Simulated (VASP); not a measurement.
Input of a VASP 6.6.1 run:

INCAR

```
SYSTEM = WS2
ALGO = Normal
DIPOL = 0.5 0.5 0.375
EDIFF = 1E-6
ENCUT = 400
GGA = PS
GGA_COMPAT = .FALSE.
IDIPOL = 3
ISIF = 2
ISMEAR = 0
IVDW = 12
LASPH = .TRUE.
LCHARG = .TRUE.
LDIPOL = .TRUE.
LELF = .TRUE.
LREAL = .FALSE.
LVACPOTAV = .TRUE.
LVHAR = .TRUE.
LWAVE = .FALSE.
NBANDS = 20
NELM = 120
NELMDL = -8
PREC = Accurate
SIGMA = 0.04
```

The input KPOINTS:

```
k-points
0
G
  12 12 1
  0 0 0
```

File POSCAR:

```
WS2
1.0
    3.1497301957      0.0000000000      0.0000000000
   -1.5748650979      2.7277463646      0.0000000000
    0.0000000000      0.0000000000     24.5400000000
S W
2 1
Direct
    0.6666666667      0.3333333333      0.3118309280
    0.6666666667      0.3333333333      0.4390319530
    0.3333333333      0.6666666667      0.3755225571
```

Potentials or basis: VASP PAW PBE potentials, release 64 (S, W_sv).

Command:

```console
$ cat potpaw_PBE.64/S/POTCAR potpaw_PBE.64/W_sv/POTCAR > POTCAR
$ mpirun -np 1 vasp_std > vasp.out
```

Q: What does it give for the largest force?

A: 0.104 eV/Å.

Q: Predict the dispersion energy per atom.

A: -0.248 eV.

Q: Estimate the band gap on the k mesh.

A: 1.91 eV.

Forces in eV/Å, atoms in the order of the input:
```
S    0.000  0.000 -0.028
S    0.000  0.000  0.104
W    0.000  0.000 -0.076
```

Caveat: the PAW data sets were made with another functional, which shifts forces and pressure a little; spin-orbit coupling is left out, which moves the levels of the heavy elements.

The PBEsol+D3(BJ) single point behind this (3 atoms in its input) took 85 s on one MPI rank of Intel Xeon Platinum 8488C (Sapphire Rapids). The host was shared, so the time is rough.
